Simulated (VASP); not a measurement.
Here is a VASP 6.6.1 calculation.

INCAR

```
SYSTEM = GaSb3
  ALGO = Normal
  EDIFF = 1E-6
  ENCUT = 500
  GGA = PE
  GGA_COMPAT = .False.
  ISIF = 2
  ISMEAR = 0
  LASPH = .True.
  LCHARG = .False.
  LREAL = .False.
  LWAVE = .False.
  NBANDS = 38
  NELM = 120
  PREC = Accurate
  SIGMA = 0.1
```

File KPOINTS:

```
k-points
0
Gamma
  3 3 4
  0 0 0
```

Contents of POSCAR:

```
GaSb3
1.0
    6.6265772186      0.0000000000      0.0000000000
   -3.3132886093      5.7387842114      0.0000000000
    0.0000000000      0.0000000000      5.5237381389
Ga Sb
2 6
Direct
    0.3333333333      0.6666666667      0.2500000000
    0.6666666667      0.3333333333      0.7500000000
    0.9149019093      0.2374334071      0.2500000000
    0.6774685022      0.9149019093      0.7500000000
    0.7625665929      0.6774685022      0.2500000000
    0.0850980907      0.7625665929      0.7500000000
    0.3225314978      0.0850980907      0.2500000000
    0.2374334071      0.3225314978      0.7500000000
```

Potentials or basis: VASP PAW PBE potentials, release 64 (Ga_d, Sb).

The run is started by

```sh
$ cat potpaw_PBE.64/Ga_d/POTCAR potpaw_PBE.64/Sb/POTCAR > POTCAR
$ mpirun -np 1 vasp_std > vasp.out
```

What does it give for the largest force?

0.135 eV/Å.

What does it give for the pressure?

0.4 GPa.

What does it give for the band gap on the k mesh?

Zero (bands 28 and 29 overlap by 2.28 eV).

Stress tensor (GPa, compression positive):
```
 1.35  0.00  0.00
 0.00  1.35  0.00
 0.00  0.00 -1.48
```

Caveat: the k points lie up to 0.36 Å⁻¹ apart, too coarse for converged energies and pressures of a metal; spin-orbit coupling is left out, which moves the levels of the heavy elements.

Timing: the PBE single point behind this (8 atoms in its input) needed 1.9 min of wall time on one MPI rank of Intel Xeon 8481C. The host was shared with other jobs.
